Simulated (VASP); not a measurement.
# NaSc (P2_13) in VASP: single point with PBE

Aim: the single point of NaSc with PBE.

All numbers are computed with VASP 6.6.1; they aren't measurements. Logs are shortened: lines on timing, memory, paths and dates and some standing lists are left out, and cuts for length are marked.

### Step 1. The cell of the first run

The structure is cubic, space group P2_13 (No. 198). Conventional cell: a = 6.110 Å, b = 6.110 Å, c = 6.110 Å, α = 90.00°, β = 90.00°, γ = 90.00°. Na (site symmetry 3) has 7 Sc at 3.24 to 3.31 Å and 6 Na at 3.78 Å within 4.3 Å. Sc (site symmetry 3) has 7 Na at 3.24 to 3.31 Å and 6 Sc at 3.77 Å within 4.3 Å.

### Step 2. Single point, PBE

File INCAR:

```
  PREC = Accurate
  ENCUT = 520
  EDIFF = 1E-6
  ISMEAR = 0
  SIGMA = 0.1
  LREAL = F
  LASPH = T
  NELM = 100
  ALGO = Fast
  ISIF = 2
  LWAVE = F
  LCHARG = T
  GGA = PE
  LELF = T
  LVHAR = T
  NBANDS = 46
```

File KPOINTS:

```
Automatic mesh
0
Gamma
  6 6 6
```

File POSCAR:

```
NaSc
1.0
    6.1099441640      0.0000000000      0.0000000000
    0.0000000000      6.1099441640      0.0000000000
    0.0000000000      0.0000000000      6.1099441640
Na Sc
4 4
Direct
    0.1556039880      0.1556039880      0.1556039880
    0.3443960120      0.8443960120      0.6556039880
    0.6556039880      0.3443960120      0.8443960120
    0.8443960120      0.6556039880      0.3443960120
    0.8494505872      0.8494505872      0.8494505872
    0.6505494128      0.1505494128      0.3494505872
    0.3494505872      0.6505494128      0.1505494128
    0.1505494128      0.3494505872      0.6505494128
```

Potentials or basis: VASP PAW PBE potentials, release 64 (Na_pv, Sc_sv).

On the command line:

```
cat potpaw_PBE.64/Na_pv/POTCAR potpaw_PBE.64/Sc_sv/POTCAR > POTCAR
mpirun -np 1 vasp_std > vasp.out
```

OUTCAR:

```text
PREC = Accurate
   ENCUT = 520
   EDIFF = 1E-6
   ISMEAR = 0
   LREAL = F
   LASPH = T
   NELM = 100
   ISIF = 2
   GGA = PE

 ion  position               nearest neighbor table
   1  0.156  0.156  0.156-
   2  0.344  0.844  0.656-
   3  0.656  0.344  0.844-
   4  0.844  0.656  0.344-
   5  0.849  0.849  0.849-
   6  0.651  0.151  0.349-
   7  0.349  0.651  0.151-
   8  0.151  0.349  0.651-

  LATTYP: Found a simple cubic cell.
 ALAT       =     6.1099441640

  Lattice vectors:

 A1 = (   6.1099441640,   0.0000000000,   0.0000000000)
 A2 = (   0.0000000000,   6.1099441640,   0.0000000000)
 A3 = (   0.0000000000,   0.0000000000,   6.1099441640)

Analysis of symmetry for initial positions (statically):
=====================================================================
 Subroutine PRICEL returns:
 Original cell was already a primitive cell.

 Routine SETGRP: Setting up the symmetry group for a
 simple cubic supercell.

 Subroutine GETGRP returns: Found 12 space group operations
 (whereof  3 operations were pure point group operations)
 out of a pool of 48 trial point group operations.

The static configuration has the point symmetry C_3 .
 The point group associated with its full space group is T   .

Analysis of symmetry for dynamics (positions and initial velocities):
=====================================================================
 Subroutine PRICEL returns:
 Original cell was already a primitive cell.

 Routine SETGRP: Setting up the symmetry group for a
 simple cubic supercell.

 Subroutine GETGRP returns: Found 12 space group operations
 (whereof  3 operations were pure point group operations)
 out of a pool of 48 trial point group operations.

The dynamic configuration has the point symmetry C_3 .
 The point group associated with its full space group is T   .

 Subroutine INISYM returns: Found 12 space group operations
 (whereof  3 operations are pure point group operations),
[... 102 lines left out ...]
   LNONCOLLINEAR =      F non collinear calculations
   LSORBIT =      F    spin-orbit coupling
   LASPH  =      T    aspherical Exc in radial PAW
   ENCUT  =  520.0 eV  38.22 Ry    6.18 a.u.  11.36 11.36 11.36*2*pi/ulx,y,z
   NELM   =    100;   NELMIN=  2; NELMDL= -5     # of ELM steps
   EDIFF  = 0.1E-05   stopping-criterion for ELM
   LREAL  =      F    real-space projection
   EDIFFG = 0.1E-04   stopping-criterion for IOM
   NSW    =      0    number of steps for IOM
   IBRION =     -1    ionic relax: 0-MD 1-quasi-New 2-CG
   NFREE  =      0    steps in history (QN), initial steepest desc. (CG)
   ISIF   =      2    stress and relaxation
   ISYM   =      2    0-nonsym 1-usesym 2-fastsym
   POTIM  = 0.5000    time-step for ionic-motion
   TEBEG  =    0.0;   TEEND  =   0.0 temperature during run
   PSTRESS=    0.0 pullay stress
   NELECT =      72.0000    total number of electrons
   NUPDOWN=      -1.0000    fix difference up-down
   EMIN   =  10.00;   EMAX   =-10.00  energy-range for DOS
   EFERMI =   0.00;   METHOD = LEGACY
   ISMEAR =     0;   SIGMA  =   0.10  broadening in eV -4-tet -1-fermi 0-gaus
   EFERMI_NEDOS =   21; number of points for ismear=-14 and -15
   IALGO  =     68    algorithm
   IMIX   =      4    mixing-type and parameters
     AMIX     =   0.40;   BMIX     =  1.00
     AMIX_MAG =   1.60;   BMIX_MAG =  1.00
  volume/ion in A,a.u.               =      28.51       192.41
  Fermi-wavevector in a.u.,A,eV,Ry     =   1.114675  2.106431 16.905256  1.242501
  Thomas-Fermi vector in A             =   2.251273
   LORBIT       =      0    0 simple, 1 ext, 2 COOP (PROOUT), +10 PAW based schemes
   GGA     = PE    functional components
   LHFCALC =     F    Hartree Fock is set to
   AEXX    =    0.0000 exact exchange contribution
   IVDW    =     0    specifies the selected vdW correction
   LEPSILON=     F    determine dielectric tensor
   LRPA    =     F    only Hartree local field effects (RPA)
 non-spin polarized calculation
 RMM-DIIS sequential band-by-band and
 Gauss-broadening in eV      SIGMA  =   0.10
  energy-cutoff  :      520.00
  volume of cell :      228.09
 maximum number of plane-waves:      6187
 NGX is ok and might be reduce to    48

 number of electron      71.9999980 magnetization

 Free energy of the ion-electron system (eV)
  ---------------------------------------------------
  ext. energy  EPLUGINS =         0.00000000
  ---------------------------------------------------
  free energy    TOTEN  =       -25.42447467 eV

  energy without entropy =      -25.35309834  energy(sigma->0) =      -25.38878650

 E-fermi :   1.9860     XC(G=0):  -8.3318

 val. band max:        1.9768052023   @ k =   0.1667   0.1667   0.0000
 cond. band min:       1.9932544826   @ k =   0.1667   0.0000   0.0000
 fundamental gap:      0.0164492803
 Fermi energy:         1.9860040982

 k-point     1 :       0.0000    0.0000    0.0000
  band No.  band energies     occupation
      1     -48.4961      2.00000
      2     -48.4905      2.00000
      3     -48.4905      2.00000
      4     -48.4905      2.00000
      5     -27.1717      2.00000
      6     -27.1717      2.00000
[... 1165 lines left out ...]
     45       3.4452      0.00000
     46       3.4704      0.00000

------------------------ aborting loop because EDIFF is reached ----------------------------------------

  FORCE on cell =-STRESS in cart. coord.  units (eV):
  Direction    XX          YY          ZZ          XY          YZ          ZX
  --------------------------------------------------------------------------------------
  -------------------------------------------------------------------------------------
  Total        0.0034417      0.0034417      0.0034417      0.0000000     -0.0000000      0.0000000
  in kB        0.0241751      0.0241751      0.0241751      0.0000000     -0.0000000      0.0000000
  external PRESSURE =       0.0241751 kB  Pullay stress =       0.0000000 kB

 VOLUME and BASIS-vectors are now :
 -----------------------------------------------------------------------------
  energy-cutoff  :      520.00
  volume of cell :      228.09
      direct lattice vectors                 reciprocal lattice vectors
     6.109944164  0.000000000  0.000000000     0.163667617  0.000000000  0.000000000
     0.000000000  6.109944164  0.000000000     0.000000000  0.163667617  0.000000000
     0.000000000  0.000000000  6.109944164     0.000000000  0.000000000  0.163667617

 POSITION                                       TOTAL-FORCE (eV/Angst)
 -----------------------------------------------------------------------------------
      0.95073      0.95073      0.95073        -0.000858     -0.000858     -0.000858
      2.10424      5.15921      4.00570         0.000858      0.000858     -0.000858
      4.00570      2.10424      5.15921        -0.000858      0.000858      0.000858
      5.15921      4.00570      2.10424         0.000858     -0.000858      0.000858
      5.19010      5.19010      5.19010        -0.001573     -0.001573     -0.001573
      3.97482      0.91985      2.13512         0.001573      0.001573     -0.001573
      2.13512      3.97482      0.91985        -0.001573      0.001573      0.001573
      0.91985      2.13512      3.97482         0.001573     -0.001573      0.001573
 -----------------------------------------------------------------------------------
    total drift:                                0.000000      0.000000     -0.000000

  FREE ENERGIE OF THE ION-ELECTRON SYSTEM (eV)
  ---------------------------------------------------
  free  energy   TOTEN  =       -25.4244746712 eV

  energy  without entropy=      -25.3530983359  energy(sigma->0) =      -25.38878650
```

OSZICAR:

```text
N       E                     dE             d eps       ncg     rms          rms(c)
DAV:   1     0.134662764055E+04    0.13466E+04   -0.33525E+04  2232   0.166E+03
DAV:   2     0.723212761850E+02   -0.12743E+04   -0.12612E+04  2872   0.692E+02
DAV:   3    -0.247030614489E+02   -0.97024E+02   -0.94726E+02  3466   0.262E+02
[... 30 lines left out ...]
RMM:  34    -0.254244691937E+02   -0.80606E-06   -0.18565E-05  2123   0.116E-02    0.360E-03
RMM:  35    -0.254244714854E+02   -0.22917E-05   -0.23658E-05  2066   0.868E-03    0.337E-03
RMM:  36    -0.254244725644E+02   -0.10791E-05   -0.11308E-05  1996   0.725E-03    0.314E-03
RMM:  37    -0.254244738919E+02   -0.13274E-05   -0.11018E-05  1944   0.586E-03    0.305E-03
RMM:  38    -0.254244746712E+02   -0.77934E-06   -0.72172E-06  1860   0.391E-03
   1 F= -.25424475E+02 E0= -.25388787E+02  d E =-.713763E-01
```

Run time: 22 min. Hardware: 1 thread of Intel Xeon 8259CL, shared host; peak memory 0.45 GiB.

What came out:

| Property | Result |
| --- | --- |
| Free energy | -25.4245 eV |
| Pressure | 0.0 GPa |
| Band gap on the k mesh | zero (bands 36 and 37 overlap by 0.03 eV) |

Forces on the atoms (eV/Å):
```
Na  -0.001 -0.001 -0.001
Na   0.001  0.001 -0.001
Na  -0.001  0.001  0.001
Na   0.001 -0.001  0.001
Sc  -0.002 -0.002 -0.002
Sc   0.002  0.002 -0.002
Sc  -0.002  0.002  0.002
Sc   0.002 -0.002  0.002
```

Levels at points of the mesh, in eV from the Fermi level:
```tsv
k point	band 32	band 33	band 34	band 35	band 36	band 37	band 38	band 39	band 40	band 41
(0.00, 0.00, 0.00)	-0.92	-0.64	-0.64	-0.64	0.05	0.05	0.05	0.44	0.49	0.49
(0.50, 0.00, 0.00)	-0.67	-0.52	-0.52	-0.09	-0.09	0.11	0.11	0.23	0.23	0.60
(0.50, 0.50, 0.00)	-2.14	-0.31	-0.31	-0.30	-0.30	0.13	0.13	0.42	0.42	0.67
(0.50, 0.50, 0.50)	-1.75	-1.19	-1.19	-1.19	-1.19	0.33	0.33	0.33	0.33	0.64
```
